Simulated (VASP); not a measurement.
Here is a VASP 6.6.1 calculation.

INCAR

```
  PREC = Accurate
  ENCUT = 520
  EDIFF = 1E-7
  ISMEAR = 0
  SIGMA = 0.1
  LREAL = F
  LASPH = T
  NELM = 60
  ALGO = Fast
  ISIF = 2
  LWAVE = F
  LCHARG = T
  GGA = PE
  LELF = T
  LVHAR = T
  NBANDS = 26
```

File KPOINTS:

```
Automatic mesh
0
Gamma
  8 8 4
```

POSCAR

```
BiSb4
1.0
    4.4228118844      0.0000000000      0.0000000000
    0.0000000000      4.4228118844      0.0000000000
    0.0000000000      0.0000000000      8.2600171305
Sb Bi
4 1
Direct
    0.0000000000      0.5000000000      0.6930928218
    0.5000000000      0.0000000000      0.6930928218
    0.0000000000      0.5000000000      0.3069071782
    0.5000000000      0.0000000000      0.3069071782
    0.0000000000      0.0000000000      0.0000000000
```

Potentials or basis: VASP PAW PBE potentials, release 64 (Sb, Bi_d).

Launch:

```console
$ cat potpaw_PBE.64/Sb/POTCAR potpaw_PBE.64/Bi_d/POTCAR > POTCAR
$ mpirun -np 1 vasp_std > vasp.out
```

What does it give for the largest force?

0.003 eV/Å.

Estimate the band gap on the k mesh.

zero (an odd number of electrons rules out a gap without spin polarisation).

What does it give for the pressure?

0.0 GPa.

Forces in eV/Å, atoms in the order of the input:
```
Sb   0.000  0.000  0.003
Sb   0.000  0.000  0.003
Sb   0.000  0.000 -0.003
Sb   0.000  0.000 -0.003
Bi   0.000  0.000  0.000
```

Caveat: spin-orbit coupling is left out, which moves the levels of the heavy elements; an odd number of electrons without spin polarisation forces a metal; a magnetic or distorted state may lie lower.

Run time: the PBE single point behind this (5 atoms in its input) took 4.4 min (wall time) on one MPI rank of virtual AMD Turin. The host was shared with other jobs.
